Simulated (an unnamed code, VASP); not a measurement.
One calculation of Al6H, two programs

INCAR

```
PREC = Accurate ; ENCUT = 520
EDIFF = 1E-6 ; ISMEAR = 0
SIGMA = 0.1 ; LREAL = False
LASPH = True ; NELM = 60
ALGO = Normal ; ISIF = 2
LWAVE = False ; LCHARG = False
LDIPOL = True ; IDIPOL = 3
DIPOL = 0.5 0.5 0.301 ; GGA = PE
NBANDS = 32
```

KPOINTS

```
regular mesh
0
Gamma
  5 5 1
```

Contents of POSCAR:

```
Al6H
1.0
    5.7135165837      0.0000000000      0.0000000000
    0.0000000000      5.7135165837      0.0000000000
    0.0000000000      0.0000000000     22.1746954317
Al H
12 2
Direct
    0.2500000000      0.2500000000      0.1803857921
    0.2500000000      0.7500000000      0.1803857921
    0.7500000000      0.2500000000      0.1803857921
    0.7500000000      0.7500000000      0.1803857921
    0.0000000000      0.0000000000      0.2744050922
    0.0000000000      0.5000000000      0.2744050922
    0.5000000000      0.0000000000      0.2744050922
    0.5000000000      0.5000000000      0.2744050922
    0.2500000000      0.2500000000      0.3686497277
    0.2500000000      0.7500000000      0.3686497277
    0.7500000000      0.2500000000      0.3686497277
    0.7500000000      0.7500000000      0.3686497277
    0.2500000000      0.8966485891      0.4610974461
    0.2500000000      1.1033514109      0.4610974461
```

Input for the unnamed code:

```yaml
crystal:
  lattice:
    - [5.7135165837, 0.0, 0.0]
    - [0.0, 5.7135165837, 0.0]
    - [0.0, 0.0, 22.1746954317]
  atoms:
    - { symbol: Al, position: [0.25, 0.25, 0.1803857921] }
    - { symbol: Al, position: [0.25, 0.75, 0.1803857921] }
    - { symbol: Al, position: [0.75, 0.25, 0.1803857921] }
    - { symbol: Al, position: [0.75, 0.75, 0.1803857921] }
    - { symbol: Al, position: [0.0, 0.0, 0.2744050922] }
    - { symbol: Al, position: [0.0, 0.5, 0.2744050922] }
    - { symbol: Al, position: [0.5, 0.0, 0.2744050922] }
    - { symbol: Al, position: [0.5, 0.5, 0.2744050922] }
    - { symbol: Al, position: [0.25, 0.25, 0.3686497277] }
    - { symbol: Al, position: [0.25, 0.75, 0.3686497277] }
    - { symbol: Al, position: [0.75, 0.25, 0.3686497277] }
    - { symbol: Al, position: [0.75, 0.75, 0.3686497277] }
    - { symbol: H, position: [0.25, 0.8966485891, 0.4610974461] }
    - { symbol: H, position: [0.25, 1.1033514109, 0.4610974461] }
basis:
  ecutwfc: 420
kpoints:
  mp_grid: { grid: [5, 5, 1] }
hamiltonian:
  xc: pbe
  pseudopotentials: { kind: paw, paw: { folder: soft_1 } }
scf:
  occupations: { method: gaussian, width: 0.1 }
output:
  forces: true
  eigenvalues: true
efield:
  axis: 3
  dipole_correction: true
  ramp_width: 0.04
```

Alike in both runs: task single point; functional PBE; k mesh 5 × 5 × 1; occupations gaussian, width 0.1 eV; no spin polarisation.

```csv
,VASP,unnamed code
version,VASP 6.6.1,unnamed code
potentials or method,"VASP PAW PBE potentials, release 64 (Al, H)","scalar-relativistic, plane waves, PAW"
plane-wave cutoff (eV),520,420
valence electrons in the cell,38,38
```

|  | VASP | unnamed code | unnamed code less VASP |
| --- | --- | --- | --- |
| gap on the k mesh at the Fermi level (eV) | none | none | - |
| rms of the force components (eV/Å) | 0.566 | 0.566 | -0.0003 |

Atom by atom the forces differ by 0.001 eV/Å (rms over components). A gap of «none» marks a metal or a gap that the smearing closes. With one functional, cell and mesh, what is left measures potentials, basis and numerics.

How long it took:

|  | unnamed code | VASP |
| --- | --- | --- |
| wall time | 35 s | not given |
| run on | 1 thread | 1 core |
| processor | Arm Neoverse N1 | AMD EPYC 9R45 (Zen 5) |
| launch command | `dft run input.yaml --threads 1 --pin off --max-ram 3072MiB --backend cpu --events-out ev --progress --plain --runs-dir out` | `mpirun -np 1 vasp_std > vasp.out` |

Each time is that of a single run on a shared host, so it is rough. A run may also have computed things that aren't shown. The unnamed code was a development build. These times show the scale of the cost.
